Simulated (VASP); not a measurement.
# Ir2Rh (P-3m1) in VASP: single point with PBE

Aim: the single point of Ir2Rh with PBE.

Everything below comes from runs of VASP 6.6.1. Logs are shortened: lines on timing, memory, paths and dates and some standing lists are left out, and cuts for length are marked.

### 1 The cell of the first run

Symmetry: P-3m1, No. 164, trigonal system. Conventional cell: a = 2.741 Å, b = 2.741 Å, c = 13.292 Å, α = 90.00°, β = 90.00°, γ = 120.00°. Within 3.6 Å of Ir (site symmetry 3m) lie 12 Ir at 2.72 to 2.74 Å. Within 3.6 Å of Ir (site symmetry 3m) lie 3 Rh at 2.71 Å and 9 Ir at 2.72 to 2.74 Å. Rh (site symmetry 3m) has 3 Ir at 2.71 Å and 9 Rh at 2.72 to 2.74 Å within 3.6 Å.

### 2 Single point, PBE

POSCAR reads:

```
Ir2Rh
1.0
    2.7407272115      0.0000000000      0.0000000000
   -1.3703636058      2.3735393900      0.0000000000
    0.0000000000      0.0000000000     13.2917787000
Ir Rh
4 2
Direct
    0.3333333333      0.6666666667      0.9159160000
    0.3333333333      0.6666666667      0.2509280000
    0.6666666667      0.3333333333      0.0840840000
    0.6666666667      0.3333333333      0.7490720000
    0.3333333333      0.6666666667      0.5833910000
    0.6666666667      0.3333333333      0.4166090000
```

INCAR.step1 reads:

```
SYSTEM = Ir2Rh
PREC     = Accurate       ! precision mode
ENCUT    = 520            ! plane-wave cutoff, eV
EDIFF    = 1E-7           ! SCF threshold, eV
ISMEAR   = 0              ! smearing method
SIGMA    = 0.1            ! smearing width, eV
LREAL    = .FALSE.        ! projectors in reciprocal space
LASPH    = .TRUE.         ! aspherical terms in the spheres
NELM     = 60             ! most SCF steps
ALGO     = Fast           ! electronic algorithm
ISIF     = 2              ! what is computed and relaxed
LWAVE    = .FALSE.        ! write WAVECAR
LCHARG   = .TRUE.         ! write CHGCAR
LMAXMIX  = 4              ! l up to which the mixer works
GGA      = PE             ! functional
NBANDS   = 42             ! bands
```

KPOINTS.step1 reads:

```
regular mesh
0
G
  18 18 4
  0 0 0
```

INCAR.step2 reads:

```
SYSTEM = Ir2Rh
PREC     = Accurate       ! precision mode
ENCUT    = 520            ! plane-wave cutoff, eV
EDIFF    = 1E-7           ! SCF threshold, eV
ISMEAR   = -5             ! smearing method
SIGMA    = 0.1            ! smearing width, eV
LREAL    = .FALSE.        ! projectors in reciprocal space
LASPH    = .TRUE.         ! aspherical terms in the spheres
NELM     = 60             ! most SCF steps
ALGO     = Fast           ! electronic algorithm
ISIF     = 2              ! what is computed and relaxed
LWAVE    = .FALSE.        ! write WAVECAR
LCHARG   = .FALSE.        ! write CHGCAR
LMAXMIX  = 4              ! l up to which the mixer works
GGA      = PE             ! functional
LORBIT   = 10             ! projections on sites
NEDOS    = 1001           ! points of the DOS
ICHARG   = 11             ! starting density
```

KPOINTS.step2 reads:

```
regular mesh
0
G
  27 27 6
  0 0 0
```

Potentials or basis: VASP PAW PBE potentials, release 64 (Ir, Rh_pv).

On the command line:

```sh
$ cat potpaw_PBE.64/Ir/POTCAR potpaw_PBE.64/Rh_pv/POTCAR > POTCAR
$ cp INCAR.step1 INCAR
$ cp KPOINTS.step1 KPOINTS
$ mpirun -np 1 vasp_std > vasp.out
$ cp INCAR.step2 INCAR
$ cp KPOINTS.step2 KPOINTS
$ mpirun -np 1 vasp_std > vasp.out
```

OUTCAR:

```text
SYSTEM = Ir2Rh
   PREC = Accurate
   ENCUT = 520
   EDIFF = 1E-7
   ISMEAR = -5
   LREAL = .FALSE.
   LASPH = .TRUE.
   NELM = 60
   ISIF = 2
   GGA = PE
   LORBIT = 10
   ICHARG = 11

 ion  position               nearest neighbor table
   1  0.333  0.667  0.916-   4 2.72   4 2.72   4 2.72   3 2.74   3 2.74   3 2.74
   2  0.333  0.667  0.251-   6 2.71   6 2.71   6 2.71   3 2.72   3 2.72   3 2.72
   3  0.667  0.333  0.084-   2 2.72   2 2.72   2 2.72   1 2.74   1 2.74   1 2.74
   4  0.667  0.333  0.749-   5 2.71   5 2.71   5 2.71   1 2.72   1 2.72   1 2.72
   5  0.333  0.667  0.583-   4 2.71   4 2.71   4 2.71   6 2.72   6 2.72   6 2.72
   6  0.667  0.333  0.417-   2 2.71   2 2.71   2 2.71   5 2.72   5 2.72   5 2.72

  LATTYP: Found a hexagonal cell.
 ALAT       =     2.7407272115
 C/A-ratio  =     4.8497269791

  Lattice vectors:

 A1 = (   2.7407272115,   0.0000000000,   0.0000000000)
 A2 = (  -1.3703636058,   2.3735393900,   0.0000000000)
 A3 = (   0.0000000000,   0.0000000000,  13.2917787000)

Analysis of symmetry for initial positions (statically):
=====================================================================
 Subroutine PRICEL returns:
 Original cell was already a primitive cell.

 Routine SETGRP: Setting up the symmetry group for a
 hexagonal supercell.

 Subroutine GETGRP returns: Found 12 space group operations
 (whereof 12 operations were pure point group operations)
 out of a pool of 24 trial point group operations.

The static configuration has the point symmetry D_3d.

Analysis of symmetry for dynamics (positions and initial velocities):
=====================================================================
 Subroutine PRICEL returns:
 Original cell was already a primitive cell.

 Routine SETGRP: Setting up the symmetry group for a
 hexagonal supercell.

 Subroutine GETGRP returns: Found 12 space group operations
 (whereof 12 operations were pure point group operations)
 out of a pool of 24 trial point group operations.

The dynamic configuration has the point symmetry D_3d.

 Subroutine INISYM returns: Found 12 space group operations
 (whereof 12 operations are pure point group operations),
 and found     1 'primitive' translations

----------------------------------------------------------------------------------------

                                     Primitive cell

  volume of cell :      86.4660

  direct lattice vectors                    reciprocal lattice vectors
     2.740727211  0.000000000  0.000000000     0.364866666  0.210655868  0.000000000
    -1.370363606  2.373539390  0.000000000     0.000000000  0.421311736  0.000000000
     0.000000000  0.000000000 13.291778700     0.000000000  0.000000000  0.075234476

  length of vectors
     2.740727211  2.740727212 13.291778700     0.421311736  0.421311736  0.075234476

  position of ions in fractional coordinates (direct lattice)
     0.333333333  0.666666667  0.915916000
     0.333333333  0.666666667  0.250928000
     0.666666667  0.333333333  0.084084000
     0.666666667  0.333333333  0.749072000
     0.333333333  0.666666667  0.583391000
     0.666666667  0.333333333  0.416609000

  ion indices of the primitive-cell ions
   primitive index   ion index
                 1           1
                 2           2
                 3           3
                 4           4
                 5           5
                 6           6

----------------------------------------------------------------------------------------

 KPOINTS: regular mesh

Automatic generation of k-mesh.
 Grid dimensions read from file:
 generate k-points for:   27   27    6

 Generating k-lattice:

  Cartesian coordinates                     Fractional coordinates (reciprocal lattice)
     0.013513580  0.007802069  0.000000000     0.037037037 -0.000000000  0.000000000
     0.000000000  0.015604138  0.000000000     0.000000000  0.037037037  0.000000000
     0.000000000  0.000000000  0.012539079     0.000000000  0.000000000  0.166666667

  Length of vectors
     0.015604138  0.015604138  0.012539079

  Shift w.r.t. Gamma in fractional coordinates (k-lattice)
     0.000000000  0.000000000  0.000000000

 TETIRR: Found   6434 inequivalent tetrahedra from    26244

 Subroutine IBZKPT returns following result:
 ===========================================

 Found    422 irreducible k-points:

 Following reciprocal coordinates:
            Coordinates               Weight
  0.000000  0.000000  0.000000      1.000000
  0.037037  0.000000  0.000000      6.000000
  0.074074  0.000000  0.000000      6.000000
  0.111111 -0.000000  0.000000      6.000000
  0.148148 -0.000000  0.000000      6.000000
  0.185185 -0.000000  0.000000      6.000000
[... 16 lines left out ...]
  0.333333  0.037037  0.000000     12.000000
  0.370370  0.037037  0.000000     12.000000
 [... further k-points ...]
   k-points           NKPTS =    422   k-points in BZ     NKDIM =    422   number of bands    NBANDS=     39
   number of dos      NEDOS =   1001   number of ions     NIONS =      6
   total plane-waves  NPLWV =  40000
   dimension x,y,z NGX =    20 NGY =   20 NGZ =  100
   dimension x,y,z NGXF=    40 NGYF=   40 NGZF=  200
   ions per type =               4   2
   NGX,Y,Z   is equivalent  to a cutoff of  12.13, 12.13, 12.51 a.u.
   NGXF,Y,Z  is equivalent  to a cutoff of  24.26, 24.26, 25.01 a.u.
 SYSTEM =  Ir2Rh
   PREC   = accura    normal or accurate (medium, high low for compatibility)
   ISTART =      0    job   : 0-new  1-cont  2-samecut
   ICHARG =     11    charge: 1-file 2-atom 10-const
   ISPIN  =      1    spin polarized calculation?
   LNONCOLLINEAR =      F non collinear calculations
   LSORBIT =      F    spin-orbit coupling
   LASPH  =      T    aspherical Exc in radial PAW
   ENCUT  =  520.0 eV  38.22 Ry    6.18 a.u.   5.10  5.10 24.71*2*pi/ulx,y,z
   NELM   =     60;   NELMIN=  2; NELMDL=  0     # of ELM steps
   EDIFF  = 0.1E-06   stopping-criterion for ELM
   LREAL  =      F    real-space projection
   EDIFFG = 0.1E-05   stopping-criterion for IOM
   NSW    =      0    number of steps for IOM
   IBRION =     -1    ionic relax: 0-MD 1-quasi-New 2-CG
   NFREE  =      0    steps in history (QN), initial steepest desc. (CG)
   ISIF   =      2    stress and relaxation
   ISYM   =      2    0-nonsym 1-usesym 2-fastsym
   POTIM  = 0.5000    time-step for ionic-motion
   TEBEG  =    0.0;   TEEND  =   0.0 temperature during run
   PSTRESS=    0.0 pullay stress
   NELECT =      66.0000    total number of electrons
   NUPDOWN=      -1.0000    fix difference up-down
   EMIN   =  10.00;   EMAX   =-10.00  energy-range for DOS
   EFERMI =   0.00;   METHOD = LEGACY
   ISMEAR =    -5;   SIGMA  =   0.10  broadening in eV -4-tet -1-fermi 0-gaus
   EFERMI_NEDOS =   21; number of points for ismear=-14 and -15
   IALGO  =     68    algorithm
   IMIX   =      4    mixing-type and parameters
     AMIX     =   0.40;   BMIX     =  1.00
     AMIX_MAG =   1.60;   BMIX_MAG =  1.00
  volume/ion in A,a.u.               =      14.41        97.25
  Fermi-wavevector in a.u.,A,eV,Ry     =   1.496147  2.827308 30.456054  2.238457
  Thomas-Fermi vector in A             =   2.608201
   LORBIT       =     10    0 simple, 1 ext, 2 COOP (PROOUT), +10 PAW based schemes
   GGA     = PE    functional components
   LHFCALC =     F    Hartree Fock is set to
   AEXX    =    0.0000 exact exchange contribution
   IVDW    =     0    specifies the selected vdW correction
   LEPSILON=     F    determine dielectric tensor
   LRPA    =     F    only Hartree local field effects (RPA)
 non-spin polarized calculation
 RMM-DIIS sequential band-by-band and
 Fermi weights with tetrahedron method with Bloechl corrections
  energy-cutoff  :      520.00
  volume of cell :       86.47
 maximum number of plane-waves:      2354

 number of electron      66.0000012 magnetization

 Free energy of the ion-electron system (eV)
  ---------------------------------------------------
  ext. energy  EPLUGINS =         0.00000000
  ---------------------------------------------------
  free energy    TOTEN  =       -49.60209415 eV

  energy without entropy =      -49.60209415  energy(sigma->0) =      -49.60209415

 E-fermi :  10.5052     XC(G=0): -13.8312

 val. band max:       10.5944468297   @ k =   0.0000   0.4444   0.1667
 cond. band min:      10.4402972004   @ k =   0.1481  -0.0000   0.5000
 fundamental gap:     -0.1541496293
 Fermi energy:        10.5052434137

 k-point     1 :       0.0000    0.0000    0.0000
  band No.  band energies     occupation
      1     -36.4380      2.00000
      2     -36.1215      2.00000
      3     -35.9901      2.00000
      4     -35.9901      2.00000
      5     -35.9444      2.00000
      6     -35.9444      2.00000
[... 31 lines left out ...]
     38      10.4432      2.08883
     39      10.6055      0.00000

 k-point     2 :       0.0370    0.0000    0.0000
  band No.  band energies     occupation
      1     -36.4364      2.00000
      2     -36.1225      2.00000
      3     -35.9954      2.00000
      4     -35.9918      2.00000
      5     -35.9505      2.00000
      6     -35.9456      2.00000
[... 31 lines left out ...]
     38      10.5498      0.28073
     39      10.6088      0.00000

 k-point     3 :       0.0741    0.0000    0.0000
  band No.  band energies     occupation
      1     -36.4318      2.00000
      2     -36.1260      2.00000
      3     -36.0107      2.00000
      4     -35.9970      2.00000
      5     -35.9686      2.00000
      6     -35.9493      2.00000
[... 31 lines left out ...]
     38      10.6173     -0.02135
     39      10.7660      0.00000

 k-point     4 :       0.1111   -0.0000    0.0000
  band No.  band energies     occupation
      1     -36.4244      2.00000
      2     -36.1336      2.00000
      3     -36.0335      2.00000
      4     -36.0053      2.00000
      5     -35.9972      2.00000
      6     -35.9553      2.00000
[... 31 lines left out ...]
     38      10.6279      0.00000
     39      10.8945      0.00000
[... 754 lines left out ...]
     38      10.8112      0.00000
     39      11.2407      0.00000

 k-point    23 :       0.3333    0.0370    0.0000
  band No.  band energies     occupation
      1     -36.3969      2.00000
      2     -36.3744      2.00000
      3     -36.2366      2.00000
      4     -36.1203      2.00000
      5     -36.0925      2.00000
      6     -36.0249      2.00000
[... 31 lines left out ...]
     38      10.9815      0.00000
     39      11.2781      0.00000

 k-point    24 :       0.3704    0.0370    0.0000
  band No.  band energies     occupation
      1     -36.4238      2.00000
      2     -36.4026      2.00000
      3     -36.2379      2.00000
      4     -36.1288      2.00000
      5     -36.1026      2.00000
      6     -36.0333      2.00000
[... 31 lines left out ...]
     38      11.3334      0.00000
     39      11.3745      0.00000

 [... further k-points ...]
[... 5 lines left out ...]
  --------------------------------------------------------------------------------------
  -------------------------------------------------------------------------------------
  Total        0.3577902      0.3577902      0.4066779     -0.0000000     -0.0000000      0.0000000
  in kB        6.6296975      6.6296975      7.5355645     -0.0000000     -0.0000000      0.0000000
  external PRESSURE =       6.9316532 kB  Pullay stress =       0.0000000 kB

 VOLUME and BASIS-vectors are now :
 -----------------------------------------------------------------------------
  energy-cutoff  :      520.00
  volume of cell :       86.47
      direct lattice vectors                 reciprocal lattice vectors
     2.740727211  0.000000000  0.000000000     0.364866666  0.210655868  0.000000000
    -1.370363606  2.373539390  0.000000000     0.000000000  0.421311736  0.000000000
     0.000000000  0.000000000 13.291778700     0.000000000  0.000000000  0.075234476

 POSITION                                       TOTAL-FORCE (eV/Angst)
 -----------------------------------------------------------------------------------
     -0.00000      1.58236     12.17415         0.000000     -0.000000     -0.012104
     -0.00000      1.58236      3.33528         0.000000     -0.000000      0.003915
      1.37036      0.79118      1.11763         0.000000      0.000000      0.012104
      1.37036      0.79118      9.95650         0.000000      0.000000     -0.003915
     -0.00000      1.58236      7.75430         0.000000      0.000000     -0.011118
      1.37036      0.79118      5.53747        -0.000000      0.000000      0.011118
 -----------------------------------------------------------------------------------
    total drift:                               -0.000000      0.000000      0.000000

  FREE ENERGIE OF THE ION-ELECTRON SYSTEM (eV)
  ---------------------------------------------------
  free  energy   TOTEN  =       -49.6020941546 eV

  energy  without entropy=      -49.6020941546  energy(sigma->0) =      -49.60209415

 total charge

# of ion       s       p       d       tot
------------------------------------------
    1        0.657   0.711   6.956   8.324
    2        0.665   0.697   6.918   8.281
    3        0.657   0.711   6.956   8.324
    4        0.665   0.697   6.918   8.281
    5        0.388   6.290   7.069  13.747
    6        0.388   6.290   7.069  13.747
--------------------------------------------------
tot          3.421  15.397  41.887  60.705
```

Wall time 34 min (1 thread of Intel Xeon 6975P-C (Granite Rapids), shared host); peak memory 1.1 GiB.

What came out:

```
Valence electrons inside the program's atomic spheres : Ir 8.32, 8.28 (each value once); Rh 13.75
```

Caveat: spin-orbit coupling is left out, which moves the levels of the heavy elements.
